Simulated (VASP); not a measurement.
Write the native input for VASP 6.6.1 that does the following.

```yaml
Task: electric field gradients
Functional: PBEsol
Potentials_or_basis: VASP PAW PBE potentials, release 64 (S)
Cutoff: 520 eV
k_mesh: 12 × 12 × 12
Occupations: fermi-dirac, width 0.05 eV
Spin: no spin polarisation
Dipole_correction: no
Further_INCAR_settings: ALGO = Normal; EDIFF = 1e-08; NBANDS = 13
```

The structure of S lies in POSCAR:

```
S
1.0
    0.0000000000      2.8960981135      2.8960981135
    2.8960981135      0.0000000000      2.8960981135
    2.8960981135      2.8960981135      0.0000000000
S
2
Direct
    0.0000000000      0.0000000000      0.0000000000
    0.2500000000      0.2500000000      0.2500000000
```

This isn't the form of S at room conditions, which is orthorhombic, of S8 rings.

These files were run (other wordings do the same):

INCAR

```
PREC = Accurate
ENCUT = 520
EDIFF = 1E-8
ISMEAR = -1
SIGMA = 0.05
LREAL = F
LASPH = T
NELM = 80
ALGO = Normal
ISIF = 2
LWAVE = F
LCHARG = F
GGA = PS
LEFG = T
NBANDS = 13
```

KPOINTS

```
Automatic mesh
0
Gamma
  12 12 12
```

Potentials or basis: VASP PAW PBE potentials, release 64 (S).

Launch:

```console
$ cat potpaw_PBE.64/S/POTCAR > POTCAR
$ mpirun -np 1 vasp_std > vasp.out
```

Results of the run:

* Pressure: -2.5 GPa
* Band gap on the k mesh: zero (bands 6 and 7 overlap by 1.15 eV)
* Largest electric field gradient by atom: zero within the noise of the run

Caveat: the PAW data sets were made with another functional, which shifts forces and pressure a little.

Wall time 53 s on 1 thread of AMD EPYC 7R13, with other jobs on the host, peak memory 0.15 GiB.
